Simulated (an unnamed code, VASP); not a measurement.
Li: VASP beside the unnamed code

```
CELL_PARAMETERS angstrom
-1.75465 1.75465 1.75465
1.75465 -1.75465 1.75465
1.75465 1.75465 -1.75465
ATOMIC_POSITIONS crystal
Li 0.00000 0.00000 0.00000
```

Alike in both runs: task relaxation of cell and atoms; functional RPBE; k mesh 11 × 11 × 11; no spin polarisation.

|  | VASP | unnamed code |
| --- | --- | --- |
| version | VASP 6.6.1 | unnamed code |
| potentials or method | VASP PAW PBE potentials, release 64 (Li_sv), cutoff 750 eV | plane waves, PAW |
| occupations | fermi-dirac, width 0.1 eV | fermi-dirac |
| valence electrons in the cell | 3 | 3 |

```tsv
	VASP	unnamed code	unnamed code less VASP
relaxed volume (Å³/atom)	20.80	21.05	+0.254
relaxed length of the cell vector where the two differ most in proportion (Å)	3.001	3.013	+0.0121
```

VASP's potentials were made for PBE, not for RPBE.
